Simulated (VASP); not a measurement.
# CdSe (P6_3mc) in VASP: single point with PBE

Aim: the single point of CdSe with PBE.

Everything below comes from runs of VASP 6.6.1. Logs are shortened: lines on timing, memory, paths and dates and some standing lists are left out, and cuts for length are marked.

### Step 1. The cell of the first run

The structure is hexagonal, space group P6_3mc (No. 186). The conventional cell has a = 4.300 Å, b = 4.300 Å, c = 7.020 Å, α = 90.00°, β = 90.00°, γ = 120.00°. Cd (site symmetry 3m) has 4 Se at 2.63 to 2.64 Å within 3.5 Å. Se (site symmetry 3m) has 4 Cd at 2.63 to 2.64 Å within 3.5 Å.

### Step 2. Single point, PBE

File INCAR:

```
SYSTEM = CdSe
ALGO = Normal
EDIFF = 1E-6
ENCUT = 500
GGA = PE
GGA_COMPAT = .FALSE.
ISIF = 2
ISMEAR = 0
LASPH = .TRUE.
LCHARG = .TRUE.
LELF = .TRUE.
LREAL = .FALSE.
LVHAR = .TRUE.
LWAVE = .FALSE.
NBANDS = 26
NELM = 120
PREC = Accurate
SIGMA = 0.02
```

File KPOINTS:

```
k-points
0
G
  9 9 4
  0 0 0
```

File POSCAR:

```
CdSe
1.0
    4.3000000000      0.0000000000      0.0000000000
   -2.1500000000      3.7239092363      0.0000000000
    0.0000000000      0.0000000000      7.0200000000
Cd Se
2 2
Direct
    0.3333333333      0.6666666667      0.0047186033
    0.6666666667      0.3333333333      0.5047186033
    0.3333333333      0.6666666667      0.3802813967
    0.6666666667      0.3333333333      0.8802813967
```

Potentials or basis: VASP PAW PBE potentials, release 64 (Cd, Se).

Launch:

```
$ cat potpaw_PBE.64/Cd/POTCAR potpaw_PBE.64/Se/POTCAR > POTCAR
$ mpirun -np 1 vasp_std > vasp.out
```

OUTCAR:

```text
SYSTEM = CdSe
   EDIFF = 1E-6
   ENCUT = 500
   GGA = PE
   ISIF = 2
   ISMEAR = 0
   LASPH = .TRUE.
   LREAL = .FALSE.
   NELM = 120
   PREC = Accurate

 ion  position               nearest neighbor table
   1  0.333  0.667  0.005-   4 2.63   4 2.63   4 2.63   3 2.64
   2  0.667  0.333  0.505-   3 2.63   3 2.63   3 2.63   4 2.64
   3  0.333  0.667  0.380-   2 2.63   2 2.63   2 2.63   1 2.64
   4  0.667  0.333  0.880-   1 2.63   1 2.63   1 2.63   2 2.64

  LATTYP: Found a hexagonal cell.
 ALAT       =     4.3000000000
 C/A-ratio  =     1.6325581395

  Lattice vectors:

 A1 = (   4.3000000000,   0.0000000000,   0.0000000000)
 A2 = (  -2.1500000000,   3.7239092363,   0.0000000000)
 A3 = (   0.0000000000,   0.0000000000,   7.0200000000)

Analysis of symmetry for initial positions (statically):
=====================================================================
 Subroutine PRICEL returns:
 Original cell was already a primitive cell.

 Routine SETGRP: Setting up the symmetry group for a
 hexagonal supercell.

 Subroutine GETGRP returns: Found 12 space group operations
 (whereof  6 operations were pure point group operations)
 out of a pool of 24 trial point group operations.

The static configuration has the point symmetry C_3v.
 The point group associated with its full space group is C_6v.

Analysis of symmetry for dynamics (positions and initial velocities):
=====================================================================
 Subroutine PRICEL returns:
 Original cell was already a primitive cell.

 Routine SETGRP: Setting up the symmetry group for a
 hexagonal supercell.

 Subroutine GETGRP returns: Found 12 space group operations
 (whereof  6 operations were pure point group operations)
 out of a pool of 24 trial point group operations.

The dynamic configuration has the point symmetry C_3v.
 The point group associated with its full space group is C_6v.

 Subroutine INISYM returns: Found 12 space group operations
 (whereof  6 operations are pure point group operations),
 and found     1 'primitive' translations

----------------------------------------------------------------------------------------

                                     Primitive cell

  volume of cell :     112.4099

  direct lattice vectors                    reciprocal lattice vectors
     4.300000000  0.000000000  0.000000000     0.232558140  0.134267504  0.000000000
    -2.150000000  3.723909236  0.000000000     0.000000000  0.268535009  0.000000000
     0.000000000  0.000000000  7.020000000     0.000000000  0.000000000  0.142450142

  length of vectors
     4.300000000  4.300000000  7.020000000     0.268535009  0.268535009  0.142450142

  position of ions in fractional coordinates (direct lattice)
     0.333333333  0.666666667  0.004718603
     0.666666667  0.333333333  0.504718603
     0.333333333  0.666666667  0.380281397
     0.666666667  0.333333333  0.880281397

  ion indices of the primitive-cell ions
   primitive index   ion index
                 1           1
                 2           2
                 3           3
                 4           4

----------------------------------------------------------------------------------------

 KPOINTS: k-points

Automatic generation of k-mesh.
 Grid dimensions read from file:
 generate k-points for:    9    9    4

 Generating k-lattice:

  Cartesian coordinates                     Fractional coordinates (reciprocal lattice)
     0.025839793  0.014918612  0.000000000     0.111111111  0.000000000  0.000000000
     0.000000000  0.029837223  0.000000000     0.000000000  0.111111111  0.000000000
     0.000000000  0.000000000  0.035612536     0.000000000  0.000000000  0.250000000

  Length of vectors
     0.029837223  0.029837223  0.035612536

  Shift w.r.t. Gamma in fractional coordinates (k-lattice)
     0.000000000  0.000000000  0.000000000

 Subroutine IBZKPT returns following result:
 ===========================================

 Found     36 irreducible k-points:

 Following reciprocal coordinates:
            Coordinates               Weight
  0.000000  0.000000  0.000000      1.000000
  0.111111 -0.000000  0.000000      6.000000
  0.222222  0.000000  0.000000      6.000000
  0.333333 -0.000000  0.000000      6.000000
  0.444444  0.000000  0.000000      6.000000
  0.111111  0.111111  0.000000      6.000000
[... 16 lines left out ...]
  0.333333  0.222222  0.250000     24.000000
  0.333333  0.333333  0.250000      4.000000
 [... further k-points ...]
   k-points           NKPTS =     36   k-points in BZ     NKDIM =     36   number of bands    NBANDS=     26
   number of dos      NEDOS =    301   number of ions     NIONS =      4
   total plane-waves  NPLWV =  55296
   dimension x,y,z NGX =    32 NGY =   32 NGZ =   54
   dimension x,y,z NGXF=    64 NGYF=   64 NGZF=  108
   ions per type =               2   2
   NGX,Y,Z   is equivalent  to a cutoff of  12.37, 12.37, 12.79 a.u.
   NGXF,Y,Z  is equivalent  to a cutoff of  24.74, 24.74, 25.58 a.u.
 SYSTEM =  CdSe
   PREC   = accura    normal or accurate (medium, high low for compatibility)
   ISTART =      0    job   : 0-new  1-cont  2-samecut
   ICHARG =      2    charge: 1-file 2-atom 10-const
   ISPIN  =      1    spin polarized calculation?
   LNONCOLLINEAR =      F non collinear calculations
   LSORBIT =      F    spin-orbit coupling
   LASPH  =      T    aspherical Exc in radial PAW
   ENCUT  =  500.0 eV  36.75 Ry    6.06 a.u.   7.84  7.84 12.80*2*pi/ulx,y,z
   NELM   =    120;   NELMIN=  2; NELMDL= -5     # of ELM steps
   EDIFF  = 0.1E-05   stopping-criterion for ELM
   LREAL  =      F    real-space projection
   EDIFFG = 0.1E-04   stopping-criterion for IOM
   NSW    =      0    number of steps for IOM
   IBRION =     -1    ionic relax: 0-MD 1-quasi-New 2-CG
   NFREE  =      0    steps in history (QN), initial steepest desc. (CG)
   ISIF   =      2    stress and relaxation
   ISYM   =      2    0-nonsym 1-usesym 2-fastsym
   POTIM  = 0.5000    time-step for ionic-motion
   TEBEG  =    0.0;   TEEND  =   0.0 temperature during run
   PSTRESS=    0.0 pullay stress
   NELECT =      36.0000    total number of electrons
   NUPDOWN=      -1.0000    fix difference up-down
   EMIN   =  10.00;   EMAX   =-10.00  energy-range for DOS
   EFERMI =   0.00;   METHOD = LEGACY
   ISMEAR =     0;   SIGMA  =   0.02  broadening in eV -4-tet -1-fermi 0-gaus
   EFERMI_NEDOS =   21; number of points for ismear=-14 and -15
   IALGO  =     38    algorithm
   IMIX   =      4    mixing-type and parameters
     AMIX     =   0.40;   BMIX     =  1.00
     AMIX_MAG =   1.60;   BMIX_MAG =  1.00
  volume/ion in A,a.u.               =      28.10       189.64
  Fermi-wavevector in a.u.,A,eV,Ry     =   1.120059  2.116604 17.068937  1.254531
  Thomas-Fermi vector in A             =   2.256702
   LORBIT       =      0    0 simple, 1 ext, 2 COOP (PROOUT), +10 PAW based schemes
   GGA     = PE    functional components
   LHFCALC =     F    Hartree Fock is set to
   AEXX    =    0.0000 exact exchange contribution
   IVDW    =     0    specifies the selected vdW correction
   LEPSILON=     F    determine dielectric tensor
   LRPA    =     F    only Hartree local field effects (RPA)
 non-spin polarized calculation
 Gauss-broadening in eV      SIGMA  =   0.02
  energy-cutoff  :      500.00
  volume of cell :      112.41
 maximum number of plane-waves:      2875
 NGX is ok and might be reduce to    32

 number of electron      35.9999992 magnetization

 Free energy of the ion-electron system (eV)
  ---------------------------------------------------
  ext. energy  EPLUGINS =         0.00000000
  ---------------------------------------------------
  free energy    TOTEN  =       -10.92591487 eV

  energy without entropy =      -10.92591487  energy(sigma->0) =      -10.92591487

 E-fermi :   1.0745     XC(G=0):  -8.8841

 val. band max:        0.9541046974   @ k =   0.0000   0.0000   0.0000
 cond. band min:       1.6215742147   @ k =   0.0000   0.0000   0.0000
 fundamental gap:      0.6674695173
 Fermi energy:         1.0744533155

 k-point     1 :       0.0000    0.0000    0.0000
  band No.  band energies     occupation
      1     -11.6529      2.00000
      2     -11.2748      2.00000
      3      -6.9779      2.00000
      4      -6.9705      2.00000
      5      -6.9705      2.00000
      6      -6.9023      2.00000
[... 18 lines left out ...]
     25       7.9787      0.00000
     26       8.6731      0.00000

 k-point     2 :       0.1111   -0.0000    0.0000
  band No.  band energies     occupation
      1     -11.6146      2.00000
      2     -11.2571      2.00000
      3      -6.9663      2.00000
      4      -6.9567      2.00000
      5      -6.9414      2.00000
      6      -6.8856      2.00000
[... 18 lines left out ...]
     25       8.2713      0.00000
     26       8.4406      0.00000

 k-point     3 :       0.2222    0.0000    0.0000
  band No.  band energies     occupation
      1     -11.5138      2.00000
      2     -11.2152      2.00000
      3      -6.9358      2.00000
      4      -6.9250      2.00000
      5      -6.8624      2.00000
      6      -6.8347      2.00000
[... 18 lines left out ...]
     25       8.1852      0.00000
     26       8.9978      0.00000

 k-point     4 :       0.3333   -0.0000    0.0000
  band No.  band energies     occupation
      1     -11.3895      2.00000
      2     -11.1753      2.00000
      3      -6.9079      2.00000
      4      -6.8966      2.00000
      5      -6.7929      2.00000
      6      -6.7805      2.00000
[... 18 lines left out ...]
     25       8.7867      0.00000
     26       9.1949      0.00000

 k-point     5 :       0.4444    0.0000    0.0000
  band No.  band energies     occupation
      1     -11.2960      2.00000
      2     -11.1609      2.00000
      3      -6.8947      2.00000
      4      -6.8833      2.00000
      5      -6.7470      2.00000
      6      -6.7436      2.00000
[... 18 lines left out ...]
     25       8.9081      0.00000
     26      10.3874      0.00000

 k-point     6 :       0.1111    0.1111    0.0000
  band No.  band energies     occupation
      1     -11.5450      2.00000
      2     -11.2274      2.00000
      3      -6.9430      2.00000
      4      -6.9356      2.00000
      5      -6.8855      2.00000
      6      -6.8574      2.00000
[... 427 lines left out ...]
 k-point    21 :       0.4444    0.1111    0.2500
  band No.  band energies     occupation
      1     -11.2485      2.00000
      2     -11.1734      2.00000
      3      -6.8805      2.00000
      4      -6.8637      2.00000
      5      -6.7877      2.00000
      6      -6.7603      2.00000
[... 18 lines left out ...]
     25       8.9086      0.00000
     26      10.0200      0.00000

 k-point    22 :       0.2222    0.2222    0.2500
  band No.  band energies     occupation
      1     -11.3023      2.00000
      2     -11.1848      2.00000
      3      -6.8852      2.00000
      4      -6.8669      2.00000
      5      -6.7994      2.00000
      6      -6.7822      2.00000
[... 18 lines left out ...]
     25       8.4693      0.00000
     26       9.4415      0.00000

 k-point    23 :       0.3333    0.2222    0.2500
  band No.  band energies     occupation
      1     -11.2317      2.00000
      2     -11.1728      2.00000
      3      -6.8822      2.00000
      4      -6.8419      2.00000
      5      -6.7897      2.00000
      6      -6.7594      2.00000
[... 18 lines left out ...]
     25       9.0531      0.00000
     26       9.5628      0.00000

 k-point    24 :       0.3333    0.3333    0.2500
  band No.  band energies     occupation
      1     -11.1883      2.00000
      2     -11.1883      2.00000
      3      -6.8851      2.00000
      4      -6.8063      2.00000
      5      -6.8063      2.00000
      6      -6.7535      2.00000
[... 18 lines left out ...]
     25       9.5826      0.00000
     26       9.5826      0.00000

 [... further k-points ...]

------------------------ aborting loop because EDIFF is reached ----------------------------------------

  FORCE on cell =-STRESS in cart. coord.  units (eV):
  Direction    XX          YY          ZZ          XY          YZ          ZX
  --------------------------------------------------------------------------------------
  -------------------------------------------------------------------------------------
  Total        2.2537959      2.2537959      2.2788390      0.0000000      0.0000000      0.0000000
  in kB       32.1233260     32.1233260     32.4802651      0.0000000      0.0000000      0.0000000
  external PRESSURE =      32.2423057 kB  Pullay stress =       0.0000000 kB

 VOLUME and BASIS-vectors are now :
 -----------------------------------------------------------------------------
  energy-cutoff  :      500.00
  volume of cell :      112.41
      direct lattice vectors                 reciprocal lattice vectors
     4.300000000  0.000000000  0.000000000     0.232558140  0.134267504  0.000000000
    -2.150000000  3.723909236  0.000000000     0.000000000  0.268535009  0.000000000
     0.000000000  0.000000000  7.020000000     0.000000000  0.000000000  0.142450142

 POSITION                                       TOTAL-FORCE (eV/Angst)
 -----------------------------------------------------------------------------------
     -0.00000      2.48261      0.03312         0.000000     -0.000000      0.001621
      2.15000      1.24130      3.54312        -0.000000      0.000000      0.001621
     -0.00000      2.48261      2.66958        -0.000000      0.000000     -0.001621
      2.15000      1.24130      6.17958         0.000000     -0.000000     -0.001621
 -----------------------------------------------------------------------------------
    total drift:                               -0.000000     -0.000000      0.000079

  FREE ENERGIE OF THE ION-ELECTRON SYSTEM (eV)
  ---------------------------------------------------
  free  energy   TOTEN  =       -10.9259148699 eV

  energy  without entropy=      -10.9259148699  energy(sigma->0) =      -10.92591487
```

It took 1.9 min on 1 thread of Intel Xeon (Emerald Rapids), shared host; peak memory 0.27 GiB.

Results:

```yaml
Free_energy: -10.9259 eV
Pressure: 3.2 GPa
Band_gap_on_the_k_mesh: 0.67 eV
```

Caveat: the cell stands under pressure; semilocal functionals underestimate gaps, and a narrow one can read as zero.
